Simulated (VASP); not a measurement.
# Mn (P6_3/mmc) in VASP: notebook, part 2 of 2

VASP 6.6.1. The steps go on from the part before.

## 3. Relaxation of cell and atoms, r2SCAN

This run uses another cell than the first one, of 13.25 Å³/atom.

The input, POSCAR:

```
Mn
1.0
    3.3348014867      0.0000000000      0.0000000000
   -1.6674007433      2.8880228040      0.0000000000
    0.0000000000      0.0000000000      5.5024224530
Mn
4
Direct
    0.3333333333      0.6666666667      0.4375000000
    0.6666666667      0.3333333333      0.9375000000
    0.6666666667      0.3333333333      0.5625000000
    0.3333333333      0.6666666667      0.0625000000
```

The input, INCAR.step1:

```
  PREC = Accurate
  ENCUT = 600
  ISMEAR = 0
  SIGMA = 0.1
  LREAL = F
  LASPH = T
  NELM = 120
  GGA = PE
  ALGO = Normal
  EDIFF = 1E-5
  LWAVE = T
  LCHARG = F
  GGA_COMPAT = F
  IBRION = 2
  ISIF = 3
  EDIFFG = -0.005
  NELMIN = 4
  NSW = 100
  KPAR = 8
```

The input, INCAR.step2:

```
  PREC = Accurate
  ENCUT = 600
  EDIFF = 1E-7
  ISMEAR = 0
  SIGMA = 0.1
  LREAL = F
  LASPH = T
  NELM = 120
  ALGO = Normal
  ISIF = 3
  LWAVE = F
  LCHARG = F
  METAGGA = R2SCAN
  LMIXTAU = T
  IBRION = 2
  NSW = 90
  EDIFFG = -0.04
  ISTART = 1
  GGA_COMPAT = F
  NELMIN = 4
  KPAR = 8
```

The input, KPOINTS:

```
regular mesh
0
Gamma
  6 6 4
```

Potentials or basis: VASP PAW PBE potentials, release 64 (Mn_pv).

Run with:

```
> cat potpaw_PBE.64/Mn_pv/POTCAR > POTCAR
> cp INCAR.step1 INCAR
> mpirun -np 8 vasp_std > vasp.out
> cp INCAR.step2 INCAR
> mpirun -np 8 vasp_std > vasp.out
```

OUTCAR:

```text
PREC = Accurate
   ENCUT = 600
   EDIFF = 1E-7
   ISMEAR = 0
   LREAL = F
   LASPH = T
   NELM = 120
   ISIF = 3
   METAGGA = R2SCAN
   IBRION = 2
   NSW = 90
   EDIFFG = -0.04
   ISTART = 1
   NELMIN = 4

 ion  position               nearest neighbor table
   1  0.333  0.667  0.438-   3 2.04   3 2.04   3 2.04   4 2.06
   2  0.667  0.333  0.938-   4 2.04   4 2.04   4 2.04   3 2.06
   3  0.667  0.333  0.562-   1 2.04   1 2.04   1 2.04   2 2.06
   4  0.333  0.667  0.062-   2 2.04   2 2.04   2 2.04   1 2.06

  LATTYP: Found a hexagonal cell.
 ALAT       =     3.3348014867
 C/A-ratio  =     1.6500000000

  Lattice vectors:

 A1 = (   3.3348014867,   0.0000000000,   0.0000000000)
 A2 = (  -1.6674007433,   2.8880228040,   0.0000000000)
 A3 = (   0.0000000000,   0.0000000000,   5.5024224530)

Analysis of symmetry for initial positions (statically):
=====================================================================
 Subroutine PRICEL returns:
 Original cell was already a primitive cell.

 Routine SETGRP: Setting up the symmetry group for a
 hexagonal supercell.

[... 178 lines left out ...]
  Total        7.1911872      7.1911872      6.3258696      0.0000000      0.0000000      0.0000000
  in kB      217.4135684    217.4135684    191.2521307      0.0000000      0.0000000      0.0000000
  external PRESSURE =     208.6930892 kB  Pullay stress =       0.0000000 kB
[... 95 lines left out ...]
  FREE ENERGIE OF THE ION-ELECTRON SYSTEM (eV)
  ---------------------------------------------------
  free  energy   TOTEN  =       -51.7144404866 eV

  energy  without entropy=      -51.7012170038  energy(sigma->0) =      -51.70782875

 E-fermi :   9.4924     XC(G=0): -14.7146

 val. band max:        9.4571111240   @ k =   0.3333  -0.0000   0.5000
 cond. band min:       9.4997180486   @ k =   0.3333   0.1667   0.2500
 fundamental gap:      0.0426069245
 Fermi energy:         9.4923979219

 k-point     1 :       0.0000    0.0000    0.0000
  band No.  band energies     occupation
      1     -40.7317      2.00000
      2     -40.4852      2.00000
      3     -40.2075      2.00000
      4     -40.0605      2.00000
      5     -40.0605      2.00000
      6     -40.0434      2.00000
[... 703 lines left out ...]
     30      10.2647      0.00000
     31      11.1037      0.00000

[... ionic steps 4 to 52 ...]

--------------------------------------- Ionic step       53  -------------------------------------------

 number of electron      51.9999960 magnetization

------------------------ aborting loop because EDIFF is reached ----------------------------------------
[... 71 lines left out ...]
--------------------------------------- Ionic step       55  -------------------------------------------

 number of electron      51.9999975 magnetization

 Free energy of the ion-electron system (eV)
  ---------------------------------------------------
  ext. energy  EPLUGINS =         0.00000000
  ---------------------------------------------------
  free energy    TOTEN  =       -55.65037503 eV

  energy without entropy =      -55.62574922  energy(sigma->0) =      -55.63806213

 E-fermi :  10.5210     XC(G=0): -15.2335

 val. band max:       10.5066581501   @ k =   0.3333  -0.0000   0.5000
 cond. band min:      10.5400946347   @ k =   0.0000   0.0000   0.2500
 fundamental gap:      0.0334364847
 Fermi energy:        10.5209976408

 k-point     1 :       0.0000    0.0000    0.0000
  band No.  band energies     occupation
      1     -40.2978      2.00000
      2     -39.9854      2.00000
      3     -39.0956      2.00000
      4     -39.0956      2.00000
      5     -39.0593      2.00000
      6     -39.0593      2.00000
[... 734 lines left out ...]
  FREE ENERGIE OF THE ION-ELECTRON SYSTEM (eV)
  ---------------------------------------------------
  free  energy   TOTEN  =       -55.6503750307 eV

  energy  without entropy=      -55.6257492195  energy(sigma->0) =      -55.63806213

 reached required accuracy - stopping structural energy minimisation
```

OUTCAR.step1:

```text
PREC = Accurate
   ENCUT = 600
   ISMEAR = 0
   LREAL = F
   LASPH = T
   NELM = 120
   GGA = PE
   EDIFF = 1E-5
   IBRION = 2
   ISIF = 3
[... 1124 lines left out ...]
 cond. band min:      10.1984108425   @ k =   0.3333   0.3333   0.0000
 fundamental gap:      0.0137580433
 Fermi energy:        10.1861181860

 k-point     1 :       0.0000    0.0000    0.0000
  band No.  band energies     occupation
      1     -38.7524      2.00000
      2     -38.4922      2.00000
      3     -37.6431      2.00000
      4     -37.6431      2.00000
      5     -37.6127      2.00000
      6     -37.6127      2.00000
[... 734 lines left out ...]
  FREE ENERGIE OF THE ION-ELECTRON SYSTEM (eV)
  ---------------------------------------------------
  free  energy   TOTEN  =       -34.3495314778 eV

  energy  without entropy=      -34.3168784995  energy(sigma->0) =      -34.33320499

 reached required accuracy - stopping structural energy minimisation
```

Run time: 15 min. Hardware: 8 MPI ranks of Intel Xeon 6975P-C (Granite Rapids), shared host; peak memory 0.27 GiB.

What came out:

```
Free energy                           : -55.6504 eV
Relaxed volume                        : 10.86 Å³/atom
Relaxed cell                          : a = 2.470 Å, b = 2.470 Å, c = 8.223 Å, α = 90.00°, β = 90.00°, γ = 120.00°
Space group after relaxing (to 0.1 Å) : P6_3/mmc (No. 194)
Pressure after relaxing               : 0.1 GPa
Largest force after relaxing          : 0.022 eV/Å
```

Forces in eV/Å, atoms in the order of the input:
```
Mn   0.000  0.000  0.022
Mn   0.000  0.000  0.022
Mn   0.000  0.000 -0.022
Mn   0.000  0.000 -0.022
```

Final structure:
```
Mn
1.0
     2.46968    0.00000    0.00000
    -1.23484    2.13881    0.00000
     0.00000    0.00000    8.22277
Mn
4
Direct
  0.33333 0.66667 0.37217
  0.66667 0.33333 0.87217
  0.66667 0.33333 0.62783
  0.33333 0.66667 0.12783
```

Levels at points of the mesh, in eV from the Fermi level:
```csv
k point,band 24,band 25,band 26,band 27,band 28,band 29
"(0.00, 0.00, 0.00)",-0.80,-0.80,-0.65,-0.65,-0.39,-0.39
"(0.50, 0.00, 0.00)",-0.39,0.41,0.42,1.68,1.75,1.91
"(0.00, 0.00, 0.50)",-0.85,-0.85,-0.85,-0.79,-0.79,-0.11
"(0.50, 0.00, 0.50)",-1.01,0.43,0.43,1.36,1.36,1.72
```

Caveat: the k points lie up to 0.49 Å⁻¹ apart in the final cell; the volume moved by over 15 % at a fixed basis, so the end points are rough; the bands computed are all filled at some k points, so no gap is given; atoms lie so close that the PAW spheres overlap strongly, which falsifies energies and pressures; the PAW data sets were made with another functional, which shifts forces and pressure a little; the run has no spin polarisation.
